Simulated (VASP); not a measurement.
# Ru (P6_3/mmc) in VASP: settings compared, part 2 of 3

VASP 6.6.1. Earlier steps stand in the parts before.

**3. Single point, r2SCAN+rVV10**

This run uses another cell than the first one, of 14.12 Å³/atom.

Contents of POSCAR:

```
Ru
1.0
    2.7414067149      0.0000000000      0.0000000000
   -1.3707033574      2.3741278572      0.0000000000
    0.0000000000      0.0000000000      4.3382472512
Ru
2
Direct
    0.6666666667      0.3333333333      0.7500000000
    0.3333333333      0.6666666667      0.2500000000
```

Contents of INCAR.step1:

```
SYSTEM = Ru
  PREC = Accurate
  ENCUT = 620
  ISMEAR = -1
  SIGMA = 0.05
  LREAL = .FALSE.
  LASPH = .TRUE.
  NELM = 120
  NBANDS = 23
  GGA = PE
  ALGO = Normal
  EDIFF = 1E-5
  LWAVE = .TRUE.
  LCHARG = .FALSE.
  GGA_COMPAT = .FALSE.
```

Contents of INCAR.step2:

```
SYSTEM = Ru
  PREC = Accurate
  ENCUT = 620
  EDIFF = 1E-6
  ISMEAR = -1
  SIGMA = 0.05
  LREAL = .FALSE.
  LASPH = .TRUE.
  NELM = 120
  ALGO = Normal
  ISIF = 2
  LWAVE = .FALSE.
  LCHARG = .FALSE.
  METAGGA = R2SCAN
  LMIXTAU = .TRUE.
  LUSE_VDW = .TRUE.
  IVDW_NL = 2
  BPARAM = 11.95
  CPARAM = 0.0093
  NBANDS = 23
  ISTART = 1
  GGA_COMPAT = .FALSE.
```

Contents of KPOINTS:

```
Automatic mesh
0
G
  11 11 6
  0 0 0
```

Potentials or basis: VASP PAW PBE potentials, release 64 (Ru_sv).

Run with:

```
$ cat potpaw_PBE.64/Ru_sv/POTCAR > POTCAR
$ cp INCAR.step1 INCAR
$ mpirun -np 1 vasp_std > vasp.out
$ cp INCAR.step2 INCAR
$ mpirun -np 1 vasp_std > vasp.out
```

OUTCAR:

```text
SYSTEM = Ru
   PREC = Accurate
   ENCUT = 620
   EDIFF = 1E-6
   ISMEAR = -1
   LREAL = .FALSE.
   LASPH = .TRUE.
   NELM = 120
   ISIF = 2
   METAGGA = R2SCAN
   IVDW_NL = 2
   BPARAM = 11.95
   ISTART = 1

 ion  position               nearest neighbor table
   1  0.667  0.333  0.750-   2 2.69   2 2.69   2 2.69   2 2.69   2 2.69   2 2.69
   2  0.333  0.667  0.250-   1 2.69   1 2.69   1 2.69   1 2.69   1 2.69   1 2.69

  LATTYP: Found a hexagonal cell.
 ALAT       =     2.7414067149
 C/A-ratio  =     1.5824894670

  Lattice vectors:

 A1 = (   2.7414067149,   0.0000000000,   0.0000000000)
 A2 = (  -1.3707033574,   2.3741278572,   0.0000000000)
 A3 = (   0.0000000000,   0.0000000000,   4.3382472512)

Analysis of symmetry for initial positions (statically):
=====================================================================
 Subroutine PRICEL returns:
 Original cell was already a primitive cell.

 Routine SETGRP: Setting up the symmetry group for a
 hexagonal supercell.

 Subroutine GETGRP returns: Found 24 space group operations
 (whereof 12 operations were pure point group operations)
 out of a pool of 24 trial point group operations.

The static configuration has the point symmetry D_3d.
 The point group associated with its full space group is D_6h.

Analysis of symmetry for dynamics (positions and initial velocities):
=====================================================================
 Subroutine PRICEL returns:
 Original cell was already a primitive cell.

 Routine SETGRP: Setting up the symmetry group for a
 hexagonal supercell.

 Subroutine GETGRP returns: Found 24 space group operations
 (whereof 12 operations were pure point group operations)
 out of a pool of 24 trial point group operations.

The dynamic configuration has the point symmetry D_3d.
 The point group associated with its full space group is D_6h.

 Subroutine INISYM returns: Found 24 space group operations
 (whereof 12 operations are pure point group operations),
 and found     1 'primitive' translations

----------------------------------------------------------------------------------------

                                     Primitive cell

  volume of cell :      28.2353

  direct lattice vectors                    reciprocal lattice vectors
     2.741406715  0.000000000  0.000000000     0.364776228  0.210603653  0.000000000
    -1.370703357  2.374127857  0.000000000     0.000000000  0.421207306  0.000000000
     0.000000000  0.000000000  4.338247251     0.000000000  0.000000000  0.230507839

  length of vectors
     2.741406715  2.741406715  4.338247251     0.421207306  0.421207306  0.230507839

  position of ions in fractional coordinates (direct lattice)
     0.666666667  0.333333333  0.750000000
     0.333333333  0.666666667  0.250000000

  ion indices of the primitive-cell ions
   primitive index   ion index
                 1           1
                 2           2

----------------------------------------------------------------------------------------

 KPOINTS: Automatic mesh

Automatic generation of k-mesh.
 Grid dimensions read from file:
 generate k-points for:   11   11    6

 Generating k-lattice:

  Cartesian coordinates                     Fractional coordinates (reciprocal lattice)
     0.033161475  0.019145787  0.000000000     0.090909091  0.000000000  0.000000000
     0.000000000  0.038291573  0.000000000     0.000000000  0.090909091  0.000000000
     0.000000000  0.000000000  0.038417973     0.000000000  0.000000000  0.166666667

  Length of vectors
     0.038291573  0.038291573  0.038417973

  Shift w.r.t. Gamma in fractional coordinates (k-lattice)
     0.000000000  0.000000000  0.000000000

 Subroutine IBZKPT returns following result:
 ===========================================

 Found     64 irreducible k-points:

 Following reciprocal coordinates:
            Coordinates               Weight
  0.000000  0.000000  0.000000      1.000000
  0.090909 -0.000000  0.000000      6.000000
  0.181818  0.000000  0.000000      6.000000
  0.272727  0.000000  0.000000      6.000000
  0.363636  0.000000  0.000000      6.000000
  0.454545  0.000000  0.000000      6.000000
[... 16 lines left out ...]
  0.090909  0.090909  0.166667     12.000000
  0.181818  0.090909  0.166667     24.000000
 [... further k-points ...]
   k-points           NKPTS =     64   k-points in BZ     NKDIM =     64   number of bands    NBANDS=     23
   number of dos      NEDOS =    301   number of ions     NIONS =      2
   total plane-waves  NPLWV =  20736
   dimension x,y,z NGX =    24 NGY =   24 NGZ =   36
   dimension x,y,z NGXF=    48 NGYF=   48 NGZF=   72
   ions per type =               2
   NGX,Y,Z   is equivalent  to a cutoff of  14.55, 14.55, 13.80 a.u.
   NGXF,Y,Z  is equivalent  to a cutoff of  29.11, 29.11, 27.59 a.u.
 SYSTEM =  Ru
   PREC   = accura    normal or accurate (medium, high low for compatibility)
   ISTART =      1    job   : 0-new  1-cont  2-samecut
   ICHARG =      0    charge: 1-file 2-atom 10-const
   ISPIN  =      1    spin polarized calculation?
   LNONCOLLINEAR =      F non collinear calculations
   LSORBIT =      F    spin-orbit coupling
   LASPH  =      T    aspherical Exc in radial PAW
   ENCUT  =  620.0 eV  45.57 Ry    6.75 a.u.   5.57  5.57  8.81*2*pi/ulx,y,z
   NELM   =    120;   NELMIN=  2; NELMDL=  0     # of ELM steps
   EDIFF  = 0.1E-05   stopping-criterion for ELM
   LREAL  =      F    real-space projection
[... 7 lines left out ...]
   TEBEG  =    0.0;   TEEND  =   0.0 temperature during run
   PSTRESS=    0.0 pullay stress
   NELECT =      32.0000    total number of electrons
   NUPDOWN=      -1.0000    fix difference up-down
   EMIN   =  10.00;   EMAX   =-10.00  energy-range for DOS
   EFERMI =   0.00;   METHOD = LEGACY
   ISMEAR =    -1;   SIGMA  =   0.05  broadening in eV -4-tet -1-fermi 0-gaus
   EFERMI_NEDOS =   21; number of points for ismear=-14 and -15
   IALGO  =     38    algorithm
   IMIX   =      4    mixing-type and parameters
     AMIX     =   0.40;   BMIX     =  1.00
     AMIX_MAG =   1.60;   BMIX_MAG =  1.00
  volume/ion in A,a.u.               =      14.12        95.27
  Fermi-wavevector in a.u.,A,eV,Ry     =   1.706845  3.225470 39.638144  2.913321
  Thomas-Fermi vector in A             =   2.785807
   LORBIT       =      0    0 simple, 1 ext, 2 COOP (PROOUT), +10 PAW based schemes
   METAGGA = R2SCAN    functional components
   LHFCALC =     F    Hartree Fock is set to
   AEXX    =    0.0000 exact exchange contribution
   IVDW_NL    =     2    kernel type
   BPARAM     =11.9500
   IVDW    =     0    specifies the selected vdW correction
   LEPSILON=     F    determine dielectric tensor
   LRPA    =     F    only Hartree local field effects (RPA)
 non-spin polarized calculation
  energy-cutoff  :      620.00
  volume of cell :       28.24
 maximum number of plane-waves:      1020
 NGX is ok and might be reduce to    24

 number of electron      32.0000002 magnetization

 Free energy of the ion-electron system (eV)
  ---------------------------------------------------
  ext. energy  EPLUGINS =         0.00000000
  ---------------------------------------------------
  free energy    TOTEN  =       -50.29841016 eV

  energy without entropy =      -50.28143782  energy(sigma->0) =      -50.28992399

 E-fermi :  14.1737     XC(G=0): -15.2863

 val. band max:       14.1651623481   @ k =   0.3636   0.0000   0.3333
 cond. band min:      14.1920960269   @ k =   0.3636   0.0909   0.3333
 fundamental gap:      0.0269336789
 Fermi energy:        14.1737462800

 k-point     1 :       0.0000    0.0000    0.0000
  band No.  band energies     occupation
      1     -61.0092      2.00000
      2     -60.8174      2.00000
      3     -30.6816      2.00000
      4     -29.7973      2.00000
      5     -29.7973      2.00000
      6     -29.6354      2.00000
[... 15 lines left out ...]
     22      29.7857      0.00000
     23      32.3729      0.00000

 k-point     2 :       0.0909   -0.0000    0.0000
  band No.  band energies     occupation
      1     -60.9980      2.00000
      2     -60.8132      2.00000
      3     -30.6550      2.00000
      4     -29.8532      2.00000
      5     -29.8161      2.00000
      6     -29.6935      2.00000
[... 15 lines left out ...]
     22      30.2505      0.00000
     23      32.7044      0.00000
[... 544 lines left out ...]
     22      30.4372      0.00000
     23      32.7184      0.00000

 k-point    24 :       0.1818    0.0909    0.1667
  band No.  band energies     occupation
      1     -60.9305      2.00000
      2     -60.8039      2.00000
      3     -30.4840      2.00000
      4     -30.0749      2.00000
      5     -30.0294      2.00000
      6     -29.8838      2.00000
[... 15 lines left out ...]
     22      29.5423      0.00000
     23      31.0921      0.00000

 [... further k-points ...]
[... 5 lines left out ...]
  --------------------------------------------------------------------------------------
  -------------------------------------------------------------------------------------
  Total       -2.6890159     -2.6890159     -2.9864162     -0.0000000      0.0000000      0.0000000
  in kB     -152.5850825   -152.5850825   -169.4607173     -0.0000000      0.0000000      0.0000000
  external PRESSURE =    -158.2102941 kB  Pullay stress =       0.0000000 kB

 VOLUME and BASIS-vectors are now :
 -----------------------------------------------------------------------------
  energy-cutoff  :      620.00
  volume of cell :       28.24
      direct lattice vectors                 reciprocal lattice vectors
     2.741406715  0.000000000  0.000000000     0.364776228  0.210603653  0.000000000
    -1.370703357  2.374127857  0.000000000     0.000000000  0.421207306  0.000000000
     0.000000000  0.000000000  4.338247251     0.000000000  0.000000000  0.230507839

 POSITION                                       TOTAL-FORCE (eV/Angst)
 -----------------------------------------------------------------------------------
      1.37070      0.79138      3.25369         0.000000     -0.000000      0.000000
     -0.00000      1.58275      1.08456        -0.000000      0.000000      0.000000
 -----------------------------------------------------------------------------------
    total drift:                                0.000000     -0.000000      0.000000

  FREE ENERGIE OF THE ION-ELECTRON SYSTEM (eV)
  ---------------------------------------------------
  free  energy   TOTEN  =       -50.2984101594 eV

  energy  without entropy=      -50.2814378234  energy(sigma->0) =      -50.28992399
```

It took 2.2 min on 1 thread of Intel Xeon Platinum 8259CL at 2.50GHz (Skylake/Cascade Lake), shared host; peak memory 0.27 GiB.

What came out:

```
Free energy            : -50.2984 eV
Pressure               : -15.8 GPa
Band gap on the k mesh : zero (bands 16 and 17 overlap by 3.02 eV)
```

Caveat: the cell stands under tension; the PAW data sets were made with another functional, which shifts forces and pressure a little.

(Continued in part 3 of 3.)

The gap in the log of VASP goes by the Fermi energy; the results here count the filled bands.